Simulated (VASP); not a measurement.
Write the native input for VASP 6.6.1 that does the following.

- Task: single point
- Functional: LDA
- Potentials or basis: VASP PAW LDA potentials, release 64 (Ti_sv, Te)
- Cutoff: 500 eV
- k mesh: 5 × 5 × 5
- Occupations: gaussian, width 0.05 eV
- Spin: collinear spin
- Starting moments: [0.5, 0.0] μB
- Fixed moment: 0.5 μB
- Hubbard terms: Ti d U = 1.0 eV
- Dipole correction: no
- Further INCAR settings: ALGO = Normal; EDIFF = 1e-06; NBANDS = 20

The structure of TiTe lies in POSCAR:

```
TiTe
1.0
    0.0000000000      3.0500668100      3.0500668100
    3.0500668100      0.0000000000      3.0500668100
    3.0500668100      3.0500668100      0.0000000000
Ti Te
1 1
Direct
    0.5000000000      0.5000000000      0.5000000000
    0.0000000000      0.0000000000      0.0000000000
```

These files were run (other wordings do the same):

INCAR

```
SYSTEM = TiTe
PREC = Accurate ; ENCUT = 500
EDIFF = 1E-6 ; ISMEAR = 0
SIGMA = 0.05 ; LREAL = .False.
LASPH = .True. ; NELM = 200
ALGO = Normal ; ISIF = 2
LWAVE = .False. ; LCHARG = .True.
ISPIN = 2 ; MAGMOM = 0.5 0
LORBIT = 11 ; NUPDOWN = 0.5
LMAXMIX = 4 ; LDAU = .True.
LDAUTYPE = 2 ; LDAUL = 2 -1
LDAUU = 1 0 ; LDAUJ = 0 0
LDAUPRINT = 1 ; GGA = CA
LELF = .True. ; LVHAR = .True.
NBANDS = 20 ; GGA_COMPAT = .False.
```

KPOINTS

```
regular mesh
0
Gamma
  5 5 5
  0 0 0
```

Potentials or basis: VASP PAW LDA potentials, release 64 (Ti_sv, Te).

Run with:

```console
$ cat potpaw_LDA.64/Ti_sv/POTCAR potpaw_LDA.64/Te/POTCAR > POTCAR
$ mpirun -np 1 vasp_std > vasp.out
```

It gave:

```yaml
Pressure: -14.1 GPa
Net_moment: 0.50 μB per cell
Site_moments: Ti +0.44; Te -0.02 μB
Valence_electrons_inside_the_program's_atomic_spheres: Ti 10.03; Te 3.41
```

Caveat: the cell stands under tension; the total moment is fixed, so each spin has its own Fermi level and the state may be an excited one; the U is typed as a test and isn't derived for this compound.

It took 14 s on 1 thread of Intel Xeon 8481C (shared host), peak memory 0.17 GiB.
